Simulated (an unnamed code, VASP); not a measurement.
# Two plane-wave programs on Zr3Sb4

```
Zr Sb
1.0
     4.08347    0.00000    0.00000
     0.00000    4.08347    0.00000
     0.00000    0.00000   11.54979
Zr Sb
3 4
Cartesian
  0.0000 0.0000 8.6623
  2.0417 2.0417 5.7749
  0.0000 0.0000 2.8874
  2.0417 0.0000 7.2186
  0.0000 2.0417 4.3312
  2.0417 0.0000 1.4437
  0.0000 2.0417 10.1061
```

Change from the starting cell: ordered vacancies on the cation sites of zinc blende (P-4m2, No. 115).

Alike in both runs: task relaxation of cell and atoms; functional PBE; k mesh 4 × 4 × 2; occupations gaussian, width 0.1 eV; no spin polarisation.

```csv
,VASP,unnamed code
version,VASP 6.6.1,unnamed code
potentials or method,"VASP PAW PBE potentials, release 64 (Zr_sv, Sb), cutoff 600 eV","scalar-relativistic, plane waves, PAW"
valence electrons in the cell,56,96
```

|  | VASP | unnamed code | unnamed code less VASP |
| --- | --- | --- | --- |
| gap on the k mesh at the Fermi level, each at its own relaxed structure (eV) | none | none | - |
| relaxed volume (Å³/atom) | 33.68 | 32.48 | -1.197 |
| relaxed cell length with the largest relative difference (Å) | 14.843 | 10.689 | -4.1535 |

A gap of «none» marks a metal or a gap that the smearing closes. One of these differences is far larger than is usual between the two programs; its cause wasn't traced. VASP's potentials hold 56 valence electrons a cell and the unnamed code's 96, so a difference there can come from the potentials and not from the codes.

The k mesh is coarse, so the values compare programs but aren't converged. Neither program's run includes spin-orbit coupling. Noted on VASP's run: the volume moved by over 15 %.

Time and hardware:

|  | VASP | unnamed code |
| --- | --- | --- |
| wall time | not given | 6.2 min |
| run on | 1 core | 1 thread |
| processor | virtual AMD Turin | Intel Xeon at 2.5 GHz (Skylake/Cascade Lake) |
| launch command | `mpirun -np 1 vasp_std > vasp.out` | `dft run input.yaml --threads 1 --pin off --max-ram 2560MiB --backend cpu --events-out ev --progress --plain --runs-dir out` |

Each time is that of a single run on a host shared with other jobs, which can slow it. The unnamed code's time covers its whole relaxation, of 15 steps. The unnamed code was a development build. These times show the scale of the cost.
